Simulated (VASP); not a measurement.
# Al2Au (Fm-3m) in VASP: a series of runs

Al2Au is run at these levels: LDA; tasks: single point.

Everything below comes from runs of VASP 6.6.1. Logs are shortened: lines on timing, memory, paths and dates and some standing lists are left out, and cuts for length are marked.

## 1. The cell of the first run

It takes space group Fm-3m (No. 225, cubic). Conventional cell: a = 5.956 Å, b = 5.956 Å, c = 5.956 Å, α = 90.00°, β = 90.00°, γ = 90.00°. Within 3.4 Å of Al (site symmetry -43m) lie 4 Au at 2.58 Å and 6 Al at 2.98 Å. Within 3.4 Å of Au (site symmetry m-3m) lie 8 Al at 2.58 Å.

## 2. Single point, LDA

File INCAR:

```
PREC = Accurate
ENCUT = 500
EDIFF = 1E-6
ISMEAR = -1
SIGMA = 0.15
LREAL = F
LASPH = T
NELM = 120
ALGO = Normal
ISIF = 2
LWAVE = F
LCHARG = T
GGA = CA
LELF = T
LVHAR = T
NBANDS = 16
GGA_COMPAT = F
```

File KPOINTS:

```
regular mesh
0
Gamma
  12 12 12
```

File POSCAR:

```
Al2Au
1.0
    0.0000000000      2.9781614459      2.9781614459
    2.9781614459      0.0000000000      2.9781614459
    2.9781614459      2.9781614459      0.0000000000
Al Au
2 1
Direct
    0.2500000000      0.2500000000      0.2500000000
    0.7500000000      0.7500000000      0.7500000000
    0.0000000000      0.0000000000      0.0000000000
```

Potentials or basis: VASP PAW LDA potentials, release 64 (Al, Au).

Launch:

```
> cat potpaw_LDA.64/Al/POTCAR potpaw_LDA.64/Au/POTCAR > POTCAR
> mpirun -np 1 vasp_std > vasp.out
```

OUTCAR:

```text
PREC = Accurate
   ENCUT = 500
   EDIFF = 1E-6
   ISMEAR = -1
   LREAL = F
   LASPH = T
   NELM = 120
   ISIF = 2
   GGA = CA

 ion  position               nearest neighbor table
   1  0.250  0.250  0.250-   3 2.58   3 2.58   3 2.58   3 2.58   2 2.98   2 2.98   2 2.98   2 2.98
                             2 2.98   2 2.98
   2  0.750  0.750  0.750-   3 2.58   3 2.58   3 2.58   3 2.58   1 2.98   1 2.98   1 2.98   1 2.98
                             1 2.98   1 2.98
   3  0.000  0.000  0.000-   1 2.58   2 2.58   2 2.58   2 2.58   2 2.58   1 2.58   1 2.58   1 2.58

  LATTYP: Found a face centered cubic cell.
 ALAT       =     5.9563228918

  Lattice vectors:

 A1 = (   0.0000000000,   2.9781614459,   2.9781614459)
 A2 = (   2.9781614459,   0.0000000000,   2.9781614459)
 A3 = (   2.9781614459,   2.9781614459,   0.0000000000)

Analysis of symmetry for initial positions (statically):
=====================================================================
 Subroutine PRICEL returns:
 Original cell was already a primitive cell.

 Routine SETGRP: Setting up the symmetry group for a
 face centered cubic supercell.

 Subroutine GETGRP returns: Found 48 space group operations
 (whereof 48 operations were pure point group operations)
 out of a pool of 48 trial point group operations.

The static configuration has the point symmetry O_h .

Analysis of symmetry for dynamics (positions and initial velocities):
=====================================================================
 Subroutine PRICEL returns:
 Original cell was already a primitive cell.

 Routine SETGRP: Setting up the symmetry group for a
 face centered cubic supercell.

 Subroutine GETGRP returns: Found 48 space group operations
 (whereof 48 operations were pure point group operations)
 out of a pool of 48 trial point group operations.

The dynamic configuration has the point symmetry O_h .

 Subroutine INISYM returns: Found 48 space group operations
 (whereof 48 operations are pure point group operations),
 and found     1 'primitive' translations

----------------------------------------------------------------------------------------

                                     Primitive cell

  volume of cell :      52.8293

  direct lattice vectors                    reciprocal lattice vectors
     0.000000000  2.978161446  2.978161446    -0.167888816  0.167888816  0.167888816
     2.978161446  0.000000000  2.978161446     0.167888816 -0.167888816  0.167888816
     2.978161446  2.978161446  0.000000000     0.167888816  0.167888816 -0.167888816
[... 87 lines left out ...]
   LREAL  =      F    real-space projection
   EDIFFG = 0.1E-04   stopping-criterion for IOM
   NSW    =      0    number of steps for IOM
   IBRION =     -1    ionic relax: 0-MD 1-quasi-New 2-CG
   NFREE  =      0    steps in history (QN), initial steepest desc. (CG)
   ISIF   =      2    stress and relaxation
   ISYM   =      2    0-nonsym 1-usesym 2-fastsym
   POTIM  = 0.5000    time-step for ionic-motion
   TEBEG  =    0.0;   TEEND  =   0.0 temperature during run
   PSTRESS=    0.0 pullay stress
   NELECT =      17.0000    total number of electrons
   NUPDOWN=      -1.0000    fix difference up-down
   EMIN   =  10.00;   EMAX   =-10.00  energy-range for DOS
   EFERMI =   0.00;   METHOD = LEGACY
   ISMEAR =    -1;   SIGMA  =   0.15  broadening in eV -4-tet -1-fermi 0-gaus
   EFERMI_NEDOS =   21; number of points for ismear=-14 and -15
   IALGO  =     38    algorithm
   IMIX   =      4    mixing-type and parameters
     AMIX     =   0.40;   BMIX     =  1.00
     AMIX_MAG =   1.60;   BMIX_MAG =  1.00
  volume/ion in A,a.u.               =      17.61       118.84
  Fermi-wavevector in a.u.,A,eV,Ry     =   1.121845  2.119980 17.123428  1.258536
  Thomas-Fermi vector in A             =   2.258501
   LORBIT       =      0    0 simple, 1 ext, 2 COOP (PROOUT), +10 PAW based schemes
   GGA     = CA    functional components
   LHFCALC =     F    Hartree Fock is set to
   AEXX    =    0.0000 exact exchange contribution
   IVDW    =     0    specifies the selected vdW correction
   LEPSILON=     F    determine dielectric tensor
   LRPA    =     F    only Hartree local field effects (RPA)
 non-spin polarized calculation
  energy-cutoff  :      500.00
  volume of cell :       52.83
 maximum number of plane-waves:      1363
   NGX = 15   NGY = 15   NGZ = 15

 number of electron      17.0000000 magnetization

 Free energy of the ion-electron system (eV)
  ---------------------------------------------------
  ext. energy  EPLUGINS =         0.00000000
  ---------------------------------------------------
  free energy    TOTEN  =       -14.32247682 eV

  energy without entropy =      -14.25756266  energy(sigma->0) =      -14.29001974

 E-fermi :   7.8816     XC(G=0): -10.8109

 val. band max:        7.8530878725   @ k =   0.2500   0.1667   0.0833
 cond. band min:       7.8882858859   @ k =  -0.2500   0.0833   0.0000
 fundamental gap:      0.0351980134
 Fermi energy:         7.8816174151

 k-point     1 :       0.0000    0.0000    0.0000
  band No.  band energies     occupation
      1      -2.8529      2.00000
      2       1.1032      2.00000
      3       1.1032      2.00000
      4       1.1032      2.00000
      5       2.0928      2.00000
      6       2.0928      2.00000
[... 433 lines left out ...]
      3       1.4856      2.00000
      4       1.4923      2.00000
      5       2.1530      2.00000
      6       2.1561      2.00000
[... 8 lines left out ...]
     15      16.1676      0.00000
     16      16.6923      0.00000

 [... further k-points ...]

------------------------ aborting loop because EDIFF is reached ----------------------------------------

  FORCE on cell =-STRESS in cart. coord.  units (eV):
  Direction    XX          YY          ZZ          XY          YZ          ZX
  --------------------------------------------------------------------------------------
  -------------------------------------------------------------------------------------
  Total        0.0803729      0.0803729      0.0803729     -0.0000000     -0.0000000     -0.0000000
  in kB        2.4375056      2.4375056      2.4375056     -0.0000000     -0.0000000     -0.0000000
  external PRESSURE =       2.4375056 kB  Pullay stress =       0.0000000 kB

 VOLUME and BASIS-vectors are now :
 -----------------------------------------------------------------------------
  energy-cutoff  :      500.00
  volume of cell :       52.83
      direct lattice vectors                 reciprocal lattice vectors
     0.000000000  2.978161446  2.978161446    -0.167888816  0.167888816  0.167888816
     2.978161446  0.000000000  2.978161446     0.167888816 -0.167888816  0.167888816
     2.978161446  2.978161446  0.000000000     0.167888816  0.167888816 -0.167888816

 POSITION                                       TOTAL-FORCE (eV/Angst)
 -----------------------------------------------------------------------------------
      1.48908      1.48908      1.48908         0.000000      0.000000      0.000000
      4.46724      4.46724      4.46724        -0.000000     -0.000000     -0.000000
      0.00000      0.00000      0.00000         0.000000      0.000000     -0.000000
 -----------------------------------------------------------------------------------
    total drift:                                0.000000     -0.000000      0.000000

  FREE ENERGIE OF THE ION-ELECTRON SYSTEM (eV)
  ---------------------------------------------------
  free  energy   TOTEN  =       -14.3224768183 eV

  energy  without entropy=      -14.2575626636  energy(sigma->0) =      -14.29001974
```

OSZICAR:

```text
N       E                     dE             d eps       ncg     rms          rms(c)
DAV:   1     0.531311811329E+02    0.53131E+02   -0.67509E+03  2320   0.852E+02
DAV:   2    -0.143098861124E+02   -0.67441E+02   -0.61649E+02  2856   0.169E+02
DAV:   3    -0.156855792067E+02   -0.13757E+01   -0.13704E+01  2928   0.232E+01
DAV:   4    -0.156946402452E+02   -0.90610E-02   -0.90603E-02  2720   0.222E+00
DAV:   5    -0.156947628635E+02   -0.12262E-03   -0.12262E-03  3040   0.261E-01    0.934E+00
DAV:   6    -0.144593385529E+02    0.12354E+01   -0.45748E+00  2592   0.215E+01    0.391E+00
DAV:   7    -0.143638068849E+02    0.95532E-01   -0.20548E-01  2440   0.454E+00    0.185E+00
DAV:   8    -0.143238151423E+02    0.39992E-01   -0.26317E-02  2856   0.952E-01    0.411E-01
DAV:   9    -0.143224722695E+02    0.13429E-02   -0.23252E-03  2704   0.456E-01    0.214E-01
DAV:  10    -0.143224814456E+02   -0.91761E-05   -0.11507E-04  2792   0.776E-02    0.362E-02
DAV:  11    -0.143224769131E+02    0.45326E-05   -0.53729E-06  2880   0.180E-02    0.129E-02
DAV:  12    -0.143224768183E+02    0.94804E-07   -0.64000E-07  1520   0.754E-03
   1 F= -.14322477E+02 E0= -.14290020E+02  d E =-.649142E-01
```

It took 62 s on 1 thread of Intel Xeon 8481C, shared host; peak memory 0.19 GiB.

What came out:

```
Free energy            : -14.3225 eV
Pressure               : 0.2 GPa
Band gap on the k mesh : zero (an odd number of electrons rules out a gap without spin polarisation)
```

Caveat: spin-orbit coupling is left out, which moves the levels of the heavy elements.

## 3. Single point, LDA

INCAR is that of step 2.

KPOINTS is that of step 2.

File POSCAR:

```
Al2Au
1.0
    0.0000000000      2.9781614454      2.9781614454
    2.9781614454      0.0000000000      2.9781614454
    2.9781614454      2.9781614454      0.0000000000
Al Au
2 1
Direct
    0.2500000000      0.2500000000      0.2500000000
    0.7500000000      0.7500000000      0.7500000000
    0.0000000000      0.0000000000      0.0000000000
```

Potentials or basis: VASP PAW LDA potentials, release 64 (Al, Au).

Launch:

```
> cat potpaw_LDA.64/Al/POTCAR potpaw_LDA.64/Au/POTCAR > POTCAR
> mpirun -np 1 vasp_std > vasp.out
```

Run time: 41 s. Hardware: 1 thread of Intel Xeon 8481C, shared host; peak memory 0.19 GiB.

Results (log left out):

```yaml
Free_energy: -14.3225 eV
Pressure: 0.2 GPa
Band_gap_on_the_k_mesh: zero (an odd number of electrons rules out a gap without spin polarisation)
```

Levels at points of the mesh, in eV from the Fermi level:
```
           k point  band 6  band 7  band 8  band 9  band 10  band 11  band 12  band 13
(0.00, 0.00, 0.00)   -5.79    2.24    2.93    2.93     2.93     3.98     3.98     3.98
(0.50, 0.00, 0.00)   -5.67   -5.59    0.32    0.32     3.24     3.67     3.87     3.87
(0.50, 0.50, 0.00)   -5.47   -5.15   -2.18   -2.18     1.32     2.07     7.66     9.87
```

Caveat: spin-orbit coupling is left out, which moves the levels of the heavy elements.

The gap in the log of VASP goes by the Fermi energy; the results here count the filled bands.